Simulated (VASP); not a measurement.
# C (P1) in VASP: single point with LDA

Aim: the single point of C with LDA.

Program: VASP 6.6.1. These are calculated values, not measurements. Logs are shortened: lines on timing, memory, paths and dates and some standing lists are left out, and cuts for length are marked.

### 1 The cell of the first run

The typed cell holds 8 atoms: a = 4.262 Å, b = 4.668 Å, c = 4.703 Å, α = 63.17°, β = 62.52°, γ = 63.04°.

### 2 Single point, LDA (atoms moved at random and the cell strained at random)

INCAR reads:

```
SYSTEM = C
ALGO = Normal
EDIFF = 1E-6
ENCUT = 520
GGA = CA
ISIF = 2
ISMEAR = 0
LASPH = .True.
LCHARG = .False.
LREAL = .False.
LWAVE = .False.
NBANDS = 26
NELM = 100
PREC = Accurate
SIGMA = 0.03
```

KPOINTS reads:

```
k-points
0
Gamma
  10 10 10
  0 0 0
```

POSCAR reads:

```
C
1.0
    0.0232400096     -4.2617341177     -0.0077663353
   -2.4371239191     -2.1236050870     -3.3670103298
    2.4710830836     -2.1504564960     -3.3748128278
C
8
Direct
    0.8215150111      0.4965334406      0.5035079244
    0.8244301147      0.0024987414      0.9945263834
    0.3427735375      0.7551544517      0.2462611669
    0.3362913613      0.2530678505      0.7580720278
    0.1619051263      0.4964534470      0.5048731060
    0.1567652347      0.0041092543      1.0020804830
    0.6790396254      0.7465077036      0.2445184023
    0.6772799889      0.2456751108      0.7461605062
```

Potentials or basis: VASP PAW LDA potentials, release 64 (C).

On the command line:

```
$ cat potpaw_LDA.64/C/POTCAR > POTCAR
$ mpirun -np 1 vasp_std > vasp.out
```

OUTCAR:

```text
SYSTEM = C
   EDIFF = 1E-6
   ENCUT = 520
   GGA = CA
   ISIF = 2
   ISMEAR = 0
   LASPH = .True.
   LREAL = .False.
   NELM = 100
   PREC = Accurate

 ion  position               nearest neighbor table
   1  0.822  0.497  0.504-   8 1.36   7 1.40   5 1.45
   2  0.824  0.002  0.995-   8 1.37   7 1.39   6 1.44
   3  0.343  0.755  0.246-   7 1.41   6 1.45   5 1.48
   4  0.336  0.253  0.758-   8 1.41   6 1.43   5 1.45
   5  0.162  0.496  0.505-   4 1.45   1 1.45   3 1.48
   6  0.157  0.004  0.002-   4 1.43   2 1.44   3 1.45
   7  0.679  0.747  0.245-   2 1.39   1 1.40   3 1.41
   8  0.677  0.246  0.746-   1 1.36   2 1.37   4 1.41

  LATTYP: Found a triclinic cell.
 ALAT       =     4.6807591936
 B/A-ratio  =     3.0147838770
 C/A-ratio  =     1.0486090929
 COS(alpha) =     0.0002539636
 COS(beta)  =     0.5269830725
 COS(gamma) =     0.8217782132

  Lattice vectors:

 A1 = (  -2.4603639287,   2.1381290307,  -3.3592439945)
 A2 = (  -0.0018016998,   4.2370791871, -13.4603473093)
 A3 = (  -4.9082070027,   0.0268514090,   0.0078024980)

Analysis of symmetry for initial positions (statically):
=====================================================================
 Subroutine PRICEL returns:
 Original cell was already a primitive cell.

 Routine SETGRP: Setting up the symmetry group for a
 triclinic supercell.

 Subroutine GETGRP returns: Found  1 space group operations
 (whereof  1 operations were pure point group operations)
 out of a pool of  2 trial point group operations.

The static configuration has the point symmetry C_1 .

Analysis of symmetry for dynamics (positions and initial velocities):
=====================================================================
 Subroutine PRICEL returns:
 Original cell was already a primitive cell.

 Routine SETGRP: Setting up the symmetry group for a
 triclinic supercell.

 Subroutine GETGRP returns: Found  1 space group operations
 (whereof  1 operations were pure point group operations)
 out of a pool of  2 trial point group operations.

The dynamic configuration has the point symmetry C_1 .

 Subroutine INISYM returns: Found  1 space group operations
 (whereof  1 operations are pure point group operations),
 and found     1 'primitive' translations

----------------------------------------------------------------------------------------

                                     Primitive cell

  volume of cell :      70.4272

  direct lattice vectors                    reciprocal lattice vectors
     0.023240010 -4.261734118 -0.007766335    -0.001048452 -0.234923380  0.148927281
    -2.437123919 -2.123605087 -3.367010330    -0.203981570 -0.000841144 -0.148822050
     2.471083084 -2.150456496 -3.374812828     0.203512381  0.001379820 -0.148177474

  length of vectors
     4.261804560  4.667550763  4.703198525     0.278153607  0.252501863  0.251745421

  position of ions in fractional coordinates (direct lattice)
     0.821515011  0.496533441  0.503507924
     0.824430115  0.002498741  0.994526383
     0.342773538  0.755154452  0.246261167
     0.336291361  0.253067851  0.758072028
     0.161905126  0.496453447  0.504873106
     0.156765235  0.004109254  0.002080483
     0.679039625  0.746507704  0.244518402
     0.677279989  0.245675111  0.746160506

  ion indices of the primitive-cell ions
   primitive index   ion index
                 1           1
                 2           2
                 3           3
                 4           4
                 5           5
                 6           6
                 7           7
                 8           8

----------------------------------------------------------------------------------------

 KPOINTS: k-points

Automatic generation of k-mesh.
 Grid dimensions read from file:
 generate k-points for:   10   10   10

 Generating k-lattice:

  Cartesian coordinates                     Fractional coordinates (reciprocal lattice)
    -0.000104845 -0.023492338  0.014892728     0.100000000  0.000000000  0.000000000
    -0.020398157 -0.000084114 -0.014882205    -0.000000000  0.100000000  0.000000000
     0.020351238  0.000137982 -0.014817747    -0.000000000  0.000000000  0.100000000

  Length of vectors
     0.027815361  0.025250186  0.025174542

  Shift w.r.t. Gamma in fractional coordinates (k-lattice)
     0.000000000  0.000000000  0.000000000

 Subroutine IBZKPT returns following result:
 ===========================================

 Found    504 irreducible k-points:

 Following reciprocal coordinates:
            Coordinates               Weight
  0.000000  0.000000  0.000000      1.000000
  0.100000 -0.000000  0.000000      2.000000
  0.200000 -0.000000  0.000000      2.000000
  0.300000  0.000000  0.000000      2.000000
  0.400000  0.000000  0.000000      2.000000
  0.500000 -0.000000 -0.000000      1.000000
[... 16 lines left out ...]
 -0.400000  0.200000  0.000000      2.000000
 -0.300000  0.200000  0.000000      2.000000
 [... further k-points ...]
   k-points           NKPTS =    504   k-points in BZ     NKDIM =    504   number of bands    NBANDS=     26
   number of dos      NEDOS =    301   number of ions     NIONS =      8
   total plane-waves  NPLWV =  41472
   dimension x,y,z NGX =    32 NGY =   36 NGZ =   36
   dimension x,y,z NGXF=    64 NGYF=   72 NGZF=   72
   ions per type =               8
   NGX,Y,Z   is equivalent  to a cutoff of  12.48, 12.82, 12.73 a.u.
   NGXF,Y,Z  is equivalent  to a cutoff of  24.97, 25.64, 25.45 a.u.
 SYSTEM =  C
   PREC   = accura    normal or accurate (medium, high low for compatibility)
   ISTART =      0    job   : 0-new  1-cont  2-samecut
   ICHARG =      2    charge: 1-file 2-atom 10-const
   ISPIN  =      1    spin polarized calculation?
   LNONCOLLINEAR =      F non collinear calculations
   LSORBIT =      F    spin-orbit coupling
   LASPH  =      T    aspherical Exc in radial PAW
   ENCUT  =  520.0 eV  38.22 Ry    6.18 a.u.   7.92  8.68  8.74*2*pi/ulx,y,z
   NELM   =    100;   NELMIN=  2; NELMDL= -5     # of ELM steps
   EDIFF  = 0.1E-05   stopping-criterion for ELM
   LREAL  =      F    real-space projection
   EDIFFG = 0.1E-04   stopping-criterion for IOM
   NSW    =      0    number of steps for IOM
   IBRION =     -1    ionic relax: 0-MD 1-quasi-New 2-CG
   NFREE  =      0    steps in history (QN), initial steepest desc. (CG)
   ISIF   =      2    stress and relaxation
   ISYM   =      2    0-nonsym 1-usesym 2-fastsym
   POTIM  = 0.5000    time-step for ionic-motion
   TEBEG  =    0.0;   TEEND  =   0.0 temperature during run
   PSTRESS=    0.0 pullay stress
   NELECT =      32.0000    total number of electrons
   NUPDOWN=      -1.0000    fix difference up-down
   EMIN   =  10.00;   EMAX   =-10.00  energy-range for DOS
   EFERMI =   0.00;   METHOD = LEGACY
   ISMEAR =     0;   SIGMA  =   0.03  broadening in eV -4-tet -1-fermi 0-gaus
   EFERMI_NEDOS =   21; number of points for ismear=-14 and -15
   IALGO  =     38    algorithm
   IMIX   =      4    mixing-type and parameters
     AMIX     =   0.40;   BMIX     =  1.00
     AMIX_MAG =   1.60;   BMIX_MAG =  1.00
  volume/ion in A,a.u.               =       8.80        59.41
  Fermi-wavevector in a.u.,A,eV,Ry     =   1.258572  2.378356 21.551668  1.584003
  Thomas-Fermi vector in A             =   2.392175
   LORBIT       =      0    0 simple, 1 ext, 2 COOP (PROOUT), +10 PAW based schemes
   GGA     = CA    functional components
   LHFCALC =     F    Hartree Fock is set to
   AEXX    =    0.0000 exact exchange contribution
   IVDW    =     0    specifies the selected vdW correction
   LEPSILON=     F    determine dielectric tensor
   LRPA    =     F    only Hartree local field effects (RPA)
 non-spin polarized calculation
 Gauss-broadening in eV      SIGMA  =   0.03
  energy-cutoff  :      520.00
  volume of cell :       70.43
 maximum number of plane-waves:      1924
   NGX = 15   NGY = 17   NGZ = 17

 number of electron      32.0000000 magnetization

 Free energy of the ion-electron system (eV)
  ---------------------------------------------------
  ext. energy  EPLUGINS =         0.00000000
  ---------------------------------------------------
  free energy    TOTEN  =       -80.36160860 eV

  energy without entropy =      -80.36150462  energy(sigma->0) =      -80.36155661

 E-fermi :   4.6448     XC(G=0): -10.7493

 val. band max:        4.5739606613   @ k =   0.0000   0.5000   0.2000
 cond. band min:       4.6501327418   @ k =   0.0000  -0.1000   0.3000
 fundamental gap:      0.0761720805
 Fermi energy:         4.6448215505

 k-point     1 :       0.0000    0.0000    0.0000
  band No.  band energies     occupation
      1     -14.9587      2.00000
      2     -10.4794      2.00000
      3     -10.3418      2.00000
      4      -9.3579      2.00000
      5      -8.4627      2.00000
      6      -5.8940      2.00000
[... 18 lines left out ...]
     25      15.9848      0.00000
     26      16.1533      0.00000

 k-point     2 :       0.1000   -0.0000    0.0000
  band No.  band energies     occupation
      1     -14.8932      2.00000
      2     -10.4379      2.00000
      3     -10.2980      2.00000
      4     -10.0387      2.00000
      5      -7.6999      2.00000
      6      -6.3453      2.00000
[... 18 lines left out ...]
     25      15.4312      0.00000
     26      15.8142      0.00000

 k-point     3 :       0.2000   -0.0000    0.0000
  band No.  band energies     occupation
      1     -14.6986      2.00000
      2     -10.9712      2.00000
      3     -10.3052      2.00000
      4     -10.1465      2.00000
      5      -7.0601      2.00000
      6      -6.8952      2.00000
[... 18 lines left out ...]
     25      14.3220      0.00000
     26      15.2783      0.00000

 k-point     4 :       0.3000    0.0000    0.0000
  band No.  band energies     occupation
      1     -14.3814      2.00000
      2     -11.8222      2.00000
      3     -10.1045      2.00000
      4      -9.9180      2.00000
      5      -7.7321      2.00000
      6      -7.5823      2.00000
[... 18 lines left out ...]
     25      14.4473      0.00000
     26      15.0744      0.00000

 k-point     5 :       0.4000    0.0000    0.0000
  band No.  band energies     occupation
      1     -13.9637      2.00000
      2     -12.5644      2.00000
      3      -9.8702      2.00000
      4      -9.6358      2.00000
      5      -8.2760      2.00000
      6      -8.1451      2.00000
[... 18 lines left out ...]
     25      13.4746      0.00000
     26      14.4467      0.00000

 k-point     6 :       0.5000   -0.0000   -0.0000
  band No.  band energies     occupation
      1     -13.6337      2.00000
      2     -13.0031      2.00000
      3      -9.7417      2.00000
      4      -9.4617      2.00000
      5      -8.5297      2.00000
      6      -8.3946      2.00000
[... 427 lines left out ...]
 k-point    21 :       0.4000    0.2000    0.0000
  band No.  band energies     occupation
      1     -13.8454      2.00000
      2     -12.3439      2.00000
      3     -11.1463      2.00000
      4      -9.8975      2.00000
      5      -7.7691      2.00000
      6      -6.5733      2.00000
[... 18 lines left out ...]
     25      13.9793      0.00000
     26      14.9518      0.00000

 k-point    22 :       0.5000    0.2000    0.0000
  band No.  band energies     occupation
      1     -13.4707      2.00000
      2     -12.8181      2.00000
      3     -10.9551      2.00000
      4     -10.2144      2.00000
      5      -7.6660      2.00000
      6      -6.7511      2.00000
[... 18 lines left out ...]
     25      14.1012      0.00000
     26      14.6184      0.00000

 k-point    23 :      -0.4000    0.2000    0.0000
  band No.  band energies     occupation
      1     -13.7198      2.00000
      2     -12.4529      2.00000
      3     -11.1921      2.00000
      4      -9.9163      2.00000
      5      -7.8851      2.00000
      6      -6.4016      2.00000
[... 18 lines left out ...]
     25      13.4890      0.00000
     26      14.2186      0.00000

 k-point    24 :      -0.3000    0.2000    0.0000
  band No.  band energies     occupation
      1     -14.1298      2.00000
      2     -11.7214      2.00000
      3     -11.4969      2.00000
      4      -9.3808      2.00000
      5      -8.1056      2.00000
      6      -5.8315      2.00000
[... 18 lines left out ...]
     25      14.3274      0.00000
     26      14.8726      0.00000

 [... further k-points ...]

------------------------ aborting loop because EDIFF is reached ----------------------------------------

  FORCE on cell =-STRESS in cart. coord.  units (eV):
  Direction    XX          YY          ZZ          XY          YZ          ZX
  --------------------------------------------------------------------------------------
  -------------------------------------------------------------------------------------
  Total        0.1486410     -3.2483542     -0.1071800      2.0841124      0.0474335      0.0550246
  in kB        3.3814954    -73.8981289     -2.4382809     47.4123211      1.0790830      1.2517780
  external PRESSURE =     -24.3183048 kB  Pullay stress =       0.0000000 kB

 VOLUME and BASIS-vectors are now :
 -----------------------------------------------------------------------------
  energy-cutoff  :      520.00
  volume of cell :       70.43
      direct lattice vectors                 reciprocal lattice vectors
     0.023240010 -4.261734118 -0.007766335    -0.001048452 -0.234923380  0.148927281
    -2.437123919 -2.123605087 -3.367010330    -0.203981570 -0.000841144 -0.148822050
     2.471083084 -2.150456496 -3.374812828     0.203512381  0.001379820 -0.148177474

 POSITION                                       TOTAL-FORCE (eV/Angst)
 -----------------------------------------------------------------------------------
      0.05319     -5.63829     -3.37746        -1.479306     -4.077543      0.241455
      2.47063     -5.65749     -3.37116         1.157817     -3.668202     -0.003673
     -1.22391     -3.59403     -3.37636         1.335308      3.077644      0.180041
      1.26432     -3.60080     -3.41305        -0.584489      2.702338      0.620831
      0.04143     -2.82998     -3.37667        -1.001914     -1.444253     -0.183967
     -0.00123     -0.68129     -0.02207         0.142573     -1.842405      0.118176
     -1.19933     -5.00500     -3.34398         0.162929      2.355235     -0.407188
      1.26082     -5.01269     -3.35060         0.267083      2.897187     -0.565676
 -----------------------------------------------------------------------------------
    total drift:                               -0.000069     -0.000122      0.000061

  FREE ENERGIE OF THE ION-ELECTRON SYSTEM (eV)
  ---------------------------------------------------
  free  energy   TOTEN  =       -80.3616086020 eV

  energy  without entropy=      -80.3615046234  energy(sigma->0) =      -80.36155661
```

Run time: 19 min. Hardware: 1 thread of Intel Xeon 8259CL, shared host; peak memory 0.63 GiB.

Results:

```yaml
Free_energy: -80.3616 eV
Pressure: -2.4 GPa
Largest_force: 4.344 eV/Å
Band_gap_on_the_k_mesh: zero (bands 16 and 17 overlap by 0.23 eV)
```

Forces in eV/Å, atoms in the order of the input:
```
C   -1.479 -4.078  0.241
C    1.158 -3.668 -0.004
C    1.335  3.078  0.180
C   -0.584  2.702  0.621
C   -1.002 -1.444 -0.184
C    0.143 -1.842  0.118
C    0.163  2.355 -0.407
C    0.267  2.897 -0.566
```

Caveat: the cell differs from its parent crystal (atoms moved at random and the cell strained at random); the stress differs along the axes, from -7 to 0 GPa; forces of over 1 eV/Å act on the atoms, so gaps and moduli don't describe the material at rest.

The gap in the log of VASP goes by the Fermi energy; the results here count the filled bands.